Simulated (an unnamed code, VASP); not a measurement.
ZrZn in VASP and in the unnamed code

INCAR

```
PREC = Accurate
ENCUT = 500
EDIFF = 1E-6
ISMEAR = 1
SIGMA = 0.039
LREAL = False
LASPH = True
NELM = 120
ALGO = Normal
ISIF = 2
LWAVE = False
LCHARG = True
GGA = CA
LELF = True
LVHAR = True
NBANDS = 19
GGA_COMPAT = False
```

Contents of KPOINTS:

```
regular mesh
0
Gamma
  9 9 9
```

File POSCAR:

```
ZrZn
1.0
    3.3360000000      0.0000000000      0.0000000000
    0.0000000000      3.3360000000      0.0000000000
    0.0000000000      0.0000000000      3.3360000000
Zr Zn
1 1
Direct
    0.5000000000      0.5000000000      0.5000000000
    0.0000000000      0.0000000000      0.0000000000
```

Input for the unnamed code:

```yaml
crystal:
  lattice:
    bravais: cubic
    a: 3.336
  space_group: 221
  atoms:
    - { symbol: Zr, position: [0.5, 0.5, 0.5] }
    - { symbol: Zn, position: [0.0, 0.0, 0.0] }
basis:
  ecutwfc: 475.0
kpoints:
  mp_grid:
    grid: [9, 9, 9]
hamiltonian:
  xc: lda
scf:
  occupations:
    method: cold
    width: 0.05
output:
  stress: true
```

Alike in both runs: task single point; functional LDA; k mesh 9 × 9 × 9; no spin polarisation.

|  | VASP | unnamed code |
| --- | --- | --- |
| version | VASP 6.6.1 | unnamed code |
| potentials or method | VASP PAW LDA potentials, release 64 (Zr_sv, Zn), cutoff 500 eV | plane waves, PAW |
| occupations | methfessel-paxton of order 1, width 0.039 eV | cold, width 0.05 eV |
| valence electrons in the cell | 24 | 24 |

The unnamed code gave:

- pressure (GPa): -7.7

Question: Estimate VASP's values.

Answer: Pressure (GPa): -7.3.

LDA's correlation is that of Perdew and Zunger in VASP and of Perdew and Wang (1992) in the unnamed code.
